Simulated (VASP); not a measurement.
# SiC (Imm2) in VASP: single point with HSE06

Aim: the single point of SiC with HSE06.

Program: VASP 6.6.1. These are calculated values, not measurements. Logs are shortened: lines on timing, memory, paths and dates and some standing lists are left out, and cuts for length are marked.

### 1 The cell of the first run

The structure is orthorhombic, space group Imm2 (No. 44). The conventional cell has a = 3.055 Å, b = 3.105 Å, c = 4.356 Å, α = 90.00°, β = 90.00°, γ = 90.00°. Si (site symmetry mm2) has 4 C at 1.88 to 1.89 Å within 2.5 Å. C (site symmetry mm2) has 4 Si at 1.88 to 1.89 Å within 2.5 Å.

### 2 Single point, HSE06 (shear xy strain -1.6%)

Input file POSCAR:

```
SiC
1.0
   -0.0176422240      2.1780523476      2.1780523476
    2.1780523476     -0.0176422240      2.1780523476
    2.1604101236      2.1604101236      0.0000000000
Si C
1 1
Direct
   -0.0007200745     -0.0007200745      0.0007200745
    0.2507200745      0.2507200745      0.2492799255
```

Input file INCAR.step1:

```
SYSTEM = SiC
ALGO     = Normal         ! electronic algorithm
EDIFF    = 1E-5           ! SCF threshold, eV
ENCUT    = 520            ! plane-wave cutoff, eV
GGA      = PE             ! functional
ISIF     = 2              ! what is computed and relaxed
ISMEAR   = 0              ! smearing method
LASPH    = .True.         ! aspherical terms in the spheres
LCHARG   = .False.        ! write CHGCAR
LREAL    = .False.        ! projectors in reciprocal space
LWAVE    = .True.         ! write WAVECAR
NBANDS   = 11             ! bands
NELM     = 60             ! most SCF steps
PREC     = Accurate       ! precision mode
SIGMA    = 0.01           ! smearing width, eV
```

Input file INCAR.step2:

```
SYSTEM = SiC
ALGO     = Normal         ! electronic algorithm
EDIFF    = 1E-7           ! SCF threshold, eV
ENCUT    = 520            ! plane-wave cutoff, eV
GGA      = PE             ! functional
HFSCREEN = 0.2079         ! screening, 1/A
ISIF     = 2              ! what is computed and relaxed
ISMEAR   = 0              ! smearing method
ISTART   = 1            
LASPH    = .True.         ! aspherical terms in the spheres
LCHARG   = .False.        ! write CHGCAR
LHFCALC  = .True.         ! exact exchange
LREAL    = .False.        ! projectors in reciprocal space
LWAVE    = .False.        ! write WAVECAR
NBANDS   = 11             ! bands
NELM     = 60             ! most SCF steps
PREC     = Accurate       ! precision mode
PRECFOCK = Normal       
SIGMA    = 0.01           ! smearing width, eV
```

Input file KPOINTS:

```
k-points
0
Gamma
  8 8 8
  0 0 0
```

Potentials or basis: VASP PAW PBE potentials, release 64 (Si, C).

The run is started by

```console
cat potpaw_PBE.64/Si/POTCAR potpaw_PBE.64/C/POTCAR > POTCAR
cp INCAR.step1 INCAR
mpirun -np 1 vasp_std > vasp.out
cp INCAR.step2 INCAR
mpirun -np 1 vasp_std > vasp.out
```

OUTCAR:

```text
SYSTEM = SiC
   EDIFF = 1E-7
   ENCUT = 520
   GGA = PE
   HFSCREEN = 0.2079
   ISIF = 2
   ISMEAR = 0
   ISTART = 1
   LASPH = .True.
   LHFCALC = .True.
   LREAL = .False.
   NELM = 60
   PREC = Accurate
   PRECFOCK = Normal

 ion  position               nearest neighbor table
   1  0.999  0.999  0.001-   2 1.88   2 1.88   2 1.89   2 1.89
   2  0.251  0.251  0.249-   1 1.88   1 1.88   1 1.89   1 1.89

  LATTYP: Found a body centered orthorhombic cell.
 ALAT       =     3.0552812971
 B/A-ratio  =     1.0163322915
 C/A-ratio  =     1.4257622365

  Lattice vectors:

 A1 = (   0.0176422240,  -2.1780523476,  -2.1780523476)
 A2 = (  -0.0176422240,   2.1780523476,  -2.1780523476)
 A3 = (   2.1780523476,  -0.0176422240,   2.1780523476)

Analysis of symmetry for initial positions (statically):
=====================================================================
 Subroutine PRICEL returns:
 Original cell was already a primitive cell.

 Routine SETGRP: Setting up the symmetry group for a
 body centered orthorhombic supercell.

 Subroutine GETGRP returns: Found  4 space group operations
 (whereof  4 operations were pure point group operations)
 out of a pool of  8 trial point group operations.

The static configuration has the point symmetry C_2v.

Analysis of symmetry for dynamics (positions and initial velocities):
=====================================================================
 Subroutine PRICEL returns:
 Original cell was already a primitive cell.

 Routine SETGRP: Setting up the symmetry group for a
 body centered orthorhombic supercell.

 Subroutine GETGRP returns: Found  4 space group operations
 (whereof  4 operations were pure point group operations)
 out of a pool of  8 trial point group operations.

The dynamic configuration has the point symmetry C_2v.

 Subroutine INISYM returns: Found  4 space group operations
 (whereof  4 operations are pure point group operations),
 and found     1 'primitive' translations

----------------------------------------------------------------------------------------

                                     Primitive cell

  volume of cell :      20.6636

  direct lattice vectors                    reciprocal lattice vectors
    -0.017642224  2.178052348  2.178052348    -0.227718375  0.227718375  0.229562894
     2.178052348 -0.017642224  2.178052348     0.227718375 -0.227718375  0.229562894
     2.160410124  2.160410124  0.000000000     0.231437538  0.231437538 -0.229562894

  length of vectors
     3.080281693  3.080281693  3.055281297     0.395487596  0.395487596  0.399782178

  position of ions in fractional coordinates (direct lattice)
     0.999279925  0.999279925  0.000720075
     0.250720075  0.250720075  0.249279925

  ion indices of the primitive-cell ions
   primitive index   ion index
                 1           1
                 2           2

----------------------------------------------------------------------------------------

 KPOINTS: k-points

Automatic generation of k-mesh.
 Grid dimensions read from file:
 generate k-points for:    8    8    8

 Generating k-lattice:

  Cartesian coordinates                     Fractional coordinates (reciprocal lattice)
    -0.028464797  0.028464797  0.028695362     0.125000000  0.000000000  0.000000000
     0.028464797 -0.028464797  0.028695362     0.000000000  0.125000000  0.000000000
     0.028929692  0.028929692 -0.028695362     0.000000000  0.000000000  0.125000000

  Length of vectors
     0.049435950  0.049435950  0.049972772

  Shift w.r.t. Gamma in fractional coordinates (k-lattice)
     0.000000000  0.000000000  0.000000000

 Subroutine IBZKPT returns following result:
 ===========================================

 Found     95 irreducible k-points:

 Following reciprocal coordinates:
            Coordinates               Weight
  0.000000  0.000000  0.000000      1.000000
  0.125000  0.000000  0.000000      4.000000
  0.250000  0.000000  0.000000      4.000000
  0.375000  0.000000  0.000000      4.000000
  0.500000  0.000000  0.000000      2.000000
  0.125000  0.125000  0.000000      2.000000
[... 16 lines left out ...]
  0.125000  0.000000  0.125000      4.000000
  0.250000  0.000000  0.125000      8.000000
 [... further k-points ...]
   k-points           NKPTS =     95   k-points in BZ     NKDIM =    512   number of bands    NBANDS=     11
   number of dos      NEDOS =    301   number of ions     NIONS =      2
   total plane-waves  NPLWV =  13824
   dimension x,y,z NGX =    24 NGY =   24 NGZ =   24
   dimension x,y,z NGXF=    48 NGYF=   48 NGZF=   48
   ions per type =               1   1
   NGX,Y,Z   is equivalent  to a cutoff of  12.95, 12.95, 13.06 a.u.
   NGXF,Y,Z  is equivalent  to a cutoff of  25.91, 25.91, 26.12 a.u.
 SYSTEM =  SiC
   PREC   = accura    normal or accurate (medium, high low for compatibility)
   ISTART =      1    job   : 0-new  1-cont  2-samecut
   ICHARG =      0    charge: 1-file 2-atom 10-const
   ISPIN  =      1    spin polarized calculation?
   LNONCOLLINEAR =      F non collinear calculations
   LSORBIT =      F    spin-orbit coupling
   LASPH  =      T    aspherical Exc in radial PAW
   ENCUT  =  520.0 eV  38.22 Ry    6.18 a.u.   5.73  5.73  5.68*2*pi/ulx,y,z
   NELM   =     60;   NELMIN=  2; NELMDL=  0     # of ELM steps
   EDIFF  = 0.1E-06   stopping-criterion for ELM
   LREAL  =      F    real-space projection
   EDIFFG = 0.1E-05   stopping-criterion for IOM
   NSW    =      0    number of steps for IOM
   IBRION =     -1    ionic relax: 0-MD 1-quasi-New 2-CG
   NFREE  =      0    steps in history (QN), initial steepest desc. (CG)
   ISIF   =      2    stress and relaxation
   ISYM   =      3    0-nonsym 1-usesym 2-fastsym
   POTIM  = 0.5000    time-step for ionic-motion
   TEBEG  =    0.0;   TEEND  =   0.0 temperature during run
   PSTRESS=    0.0 pullay stress
   NELECT =       8.0000    total number of electrons
   NUPDOWN=      -1.0000    fix difference up-down
   EMIN   =  10.00;   EMAX   =-10.00  energy-range for DOS
   EFERMI =   0.00;   METHOD = LEGACY
   ISMEAR =     0;   SIGMA  =   0.01  broadening in eV -4-tet -1-fermi 0-gaus
   EFERMI_NEDOS =   21; number of points for ismear=-14 and -15
   IALGO  =     38    algorithm
   IMIX   =      1    mixing-type and parameters
     AMIX     =   0.40;   BMIX     =  1.00
     AMIX_MAG =   1.60;   BMIX_MAG =  1.00
  volume/ion in A,a.u.               =      10.33        69.72
  Fermi-wavevector in a.u.,A,eV,Ry     =   1.193171  2.254766 19.370029  1.423657
  Thomas-Fermi vector in A             =   2.329192
   LORBIT       =      0    0 simple, 1 ext, 2 COOP (PROOUT), +10 PAW based schemes
   GGA     = PE    functional components
   LHFCALC =     T    Hartree Fock is set to
   PRECFOCK=normal    Normal, Fast or Accurate (Low or Medium for compatibility)
   ENCUT4O =  -1.0   cutoff for four orbital integrals eV
   NKREDX  =     1    reduce k-point grid by
   NKREDY  =     1    reduce k-point grid by
   NKREDZ  =     1    reduce k-point grid by
   AEXX    =    0.2500 exact exchange contribution
   HFSCREEN=    0.2079 screening length (either q_TF or 0.3 A-1)
   HFSCREENC=   0.2079 screening length for correlation (either q_TF or 0.3 A-1)
   ENCUTFOCK=  -1.0 apply spherical cutoff to Coloumb kernel
   IVDW    =     0    specifies the selected vdW correction
   LEPSILON=     F    determine dielectric tensor
   LRPA    =     F    only Hartree local field effects (RPA)
 non-spin polarized calculation
 Gauss-broadening in eV      SIGMA  =   0.01
  energy-cutoff  :      520.00
  volume of cell :       20.66
 maximum number of plane-waves:       568
  NGX = 18; NGY = 18; NGZ = 18

 number of electron       8.0000001 magnetization

 Free energy of the ion-electron system (eV)
  ---------------------------------------------------
  ext. energy  EPLUGINS =         0.00000000
  ---------------------------------------------------
  free energy    TOTEN  =       -17.41909906 eV

  energy without entropy =      -17.41909906  energy(sigma->0) =      -17.41909906

 E-fermi :   7.6669     XC(G=0):  -9.3617

 val. band max:        7.5839237527   @ k =   0.0000   0.0000   0.0000
 cond. band min:       9.7239055694   @ k =   0.5000   0.5000   0.0000
 fundamental gap:      2.1399818167
 Fermi energy:         7.6668639997

 k-point     1 :       0.0000    0.0000    0.0000
  band No.  band energies     occupation
      1      -9.4908      2.00000
      2       7.4327      2.00000
      3       7.5046      2.00000
      4       7.5839      2.00000
      5      14.9911      0.00000
      6      15.9187      0.00000
      7      16.1702      0.00000
      8      16.2899      0.00000
      9      23.5931      0.00000
     10      23.6009      0.00000
     11      25.5029      0.00000

 k-point     2 :       0.1250    0.0000    0.0000
  band No.  band energies     occupation
      1      -9.1635      2.00000
      2       5.8278      2.00000
      3       7.2741      2.00000
      4       7.3683      2.00000
      5      15.3296      0.00000
      6      16.4031      0.00000
      7      16.6243      0.00000
      8      16.6560      0.00000
      9      22.2677      0.00000
     10      22.3664      0.00000
     11      25.0841      0.00000

 k-point     3 :       0.2500    0.0000    0.0000
  band No.  band energies     occupation
      1      -8.2069      2.00000
      2       2.7310      2.00000
      3       6.8513      2.00000
      4       6.9261      2.00000
      5      14.8357      0.00000
      6      16.7154      0.00000
      7      16.8856      0.00000
      8      18.3416      0.00000
      9      22.0450      0.00000
     10      22.2782      0.00000
     11      24.1514      0.00000

 k-point     4 :       0.3750    0.0000    0.0000
  band No.  band energies     occupation
      1      -6.7606      2.00000
      2      -0.2661      2.00000
      3       6.5059      2.00000
      4       6.5620      2.00000
      5      14.4154      0.00000
      6      16.2677      0.00000
      7      16.4100      0.00000
      8      19.0839      0.00000
      9      24.0937      0.00000
     10      24.4395      0.00000
     11      24.6721      0.00000
[... 239 lines left out ...]
 k-point    22 :       0.0000    0.0000    0.1250
  band No.  band energies     occupation
      1      -9.1554      2.00000
      2       5.9670      2.00000
      3       7.2125      2.00000
      4       7.3021      2.00000
      5      15.1298      0.00000
      6      16.3248      0.00000
      7      16.5550      0.00000
      8      16.9115      0.00000
      9      22.2013      0.00000
     10      22.2899      0.00000
     11      25.0234      0.00000

 k-point    23 :       0.1250    0.0000    0.1250
  band No.  band energies     occupation
      1      -9.0487      2.00000
      2       6.2942      2.00000
      3       6.7477      2.00000
      4       6.7596      2.00000
      5      14.8805      0.00000
      6      16.0750      0.00000
      7      17.2563      0.00000
      8      17.3047      0.00000
      9      20.3761      0.00000
     10      24.0789      0.00000
     11      27.0333      0.00000

 k-point    24 :       0.2500    0.0000    0.1250
  band No.  band energies     occupation
      1      -8.3026      2.00000
      2       3.8348      2.00000
      3       6.1649      2.00000
      4       6.4625      2.00000
      5      14.4249      0.00000
      6      16.6003      0.00000
      7      17.6279      0.00000
      8      18.0427      0.00000
      9      20.5652      0.00000
     10      24.0211      0.00000
     11      26.2756      0.00000

 [... further k-points ...]

------------------------ aborting loop because EDIFF is reached ----------------------------------------

  FORCE on cell =-STRESS in cart. coord.  units (eV):
  Direction    XX          YY          ZZ          XY          YZ          ZX
  --------------------------------------------------------------------------------------
  -------------------------------------------------------------------------------------
  Total       -0.1863065     -0.1863065     -0.1943246      0.5440917      0.0000000      0.0000000
  in kB      -14.4454845    -14.4454845    -15.0671801     42.1867705      0.0000000      0.0000000
  external PRESSURE =     -14.6527164 kB  Pullay stress =       0.0000000 kB

 VOLUME and BASIS-vectors are now :
 -----------------------------------------------------------------------------
  energy-cutoff  :      520.00
  volume of cell :       20.66
      direct lattice vectors                 reciprocal lattice vectors
    -0.017642224  2.178052348  2.178052348    -0.227718375  0.227718375  0.229562894
     2.178052348 -0.017642224  2.178052348     0.227718375 -0.227718375  0.229562894
     2.160410124  2.160410124  0.000000000     0.231437538  0.231437538 -0.229562894

 POSITION                                       TOTAL-FORCE (eV/Angst)
 -----------------------------------------------------------------------------------
      2.16041      2.16041      4.35297         0.000000      0.000000     -0.004398
      1.08021      1.08021      1.09216        -0.000000     -0.000000      0.004398
 -----------------------------------------------------------------------------------
    total drift:                                0.000000      0.000000     -0.000051

  FREE ENERGIE OF THE ION-ELECTRON SYSTEM (eV)
  ---------------------------------------------------
  free  energy   TOTEN  =       -17.4190990559 eV

  energy  without entropy=      -17.4190990559  energy(sigma->0) =      -17.41909906
```

Run time: 54 min. Hardware: 1 thread of AMD EPYC 9R45 (Zen 5), shared host; peak memory 0.24 GiB.

What came out:

```yaml
Free_energy: -17.4191 eV
Pressure: -1.5 GPa
Largest_force: 0.004 eV/Å
Band_gap_on_the_k_mesh: 2.14 eV (least direct gap 5.57 eV)
```

Forces on the atoms (eV/Å):
```
Si   0.000  0.000 -0.004
C    0.000  0.000  0.004
```

Caveat: the cell differs from its parent crystal (shear xy strain -1.6%); the PAW data sets were made with another functional, which shifts forces and pressure a little.
